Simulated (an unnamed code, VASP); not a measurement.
**One calculation of Te2Mo, two programs**

The input INCAR:

```
SYSTEM = Te2Mo
  ALGO = Normal
  DIPOL = 0.5 0.5 0.500
  EDIFF = 1E-6
  ENCUT = 400
  GGA = PE
  GGA_COMPAT = .False.
  IDIPOL = 3
  ISIF = 2
  ISMEAR = 0
  IVDW = 12
  LASPH = .True.
  LCHARG = .True.
  LDIPOL = .True.
  LELF = .True.
  LREAL = .False.
  LVACPOTAV = .True.
  LVHAR = .True.
  LWAVE = .False.
  NBANDS = 20
  NELM = 120
  NELMDL = -8
  PREC = Accurate
  SIGMA = 0.02
```

File KPOINTS:

```
k-points
0
Gamma
  9 9 1
  0 0 0
```

POSCAR

```
Te2Mo
1.0
    3.5750000000      0.0000000000      0.0000000000
   -1.7875000000      3.0960408185      0.0000000000
    0.0000000000      0.0000000000     32.0000000000
Mo Te
1 2
Direct
    0.0000000000      0.0000000000      0.5000000000
    0.3333333333      0.6666666667      0.5597187500
    0.3333333333      0.6666666667      0.4402812500
```

Input for the unnamed code:

```yaml
crystal:
  lattice:
    - [3.575, 0.0, 0.0]
    - [-1.7875, 3.0960408185, 0.0]
    - [0.0, 0.0, 32.0]
  atoms:
    - { symbol: Mo, position: [0.0, 0.0, 0.5] }
    - { symbol: Te, position: [0.3333333333, 0.6666666667, 0.55971875] }
    - { symbol: Te, position: [0.3333333333, 0.6666666667, 0.44028125] }
  periodic: [true, true, false]
basis:
  ecutwfc: 420
kpoints:
  mp_grid: { grid: [9, 9, 1] }
hamiltonian:
  xc: pbe
  pseudopotentials: { kind: paw, paw: { folder: soft_1 } }
  dispersion: d3bj
scf:
  occupations: { method: gaussian, width: 0.02 }
output:
  forces: true
  stress: true
  eigenvalues: true
```

Alike in both runs: task single point; functional PBE; dispersion D3(BJ); k mesh 9 × 9 × 1; occupations gaussian, width 0.02 eV; no spin polarisation.

|  | VASP | unnamed code |
| --- | --- | --- |
| version | VASP 6.6.1 | unnamed code |
| potentials or method | VASP PAW PBE potentials, release 64 (Mo_sv, Te), cutoff 400 eV | scalar-relativistic, plane waves, PAW |
| valence electrons in the cell | 26 | 46 |

|  | VASP | unnamed code | unnamed code less VASP |
| --- | --- | --- | --- |
| gap on the k mesh at the Fermi level (eV) | 1.07 | 1.07 | -0.003 |
| least direct gap on the mesh (eV) | 1.12 | 1.12 | 0.000 |
| rms of the force components (eV/Å) | 0.651 | 0.655 | +0.0043 |

Atom by atom the forces differ by 0.004 eV/Å (rms over components). VASP's potentials hold 26 valence electrons a cell and the unnamed code's 46, so a difference there can come from the potentials and not from the codes.

Neither program's run includes spin-orbit coupling.

Run times:

|  | unnamed code | VASP |
| --- | --- | --- |
| wall time | 10 s | not given |
| run on | 1 thread | 1 core |
| processor | Arm Neoverse V2 | Intel Xeon 8259CL |
| launch command | `dft run input.yaml --threads 1 --pin off --max-ram 3072MiB --backend cpu --events-out ev --progress --plain --runs-dir out` | `mpirun -np 1 vasp_std > vasp.out` |

Each time is that of a single run on a host shared with other jobs, which can slow it. A run may also have computed things that aren't shown. The unnamed code was a development build. These times show the scale of the cost.
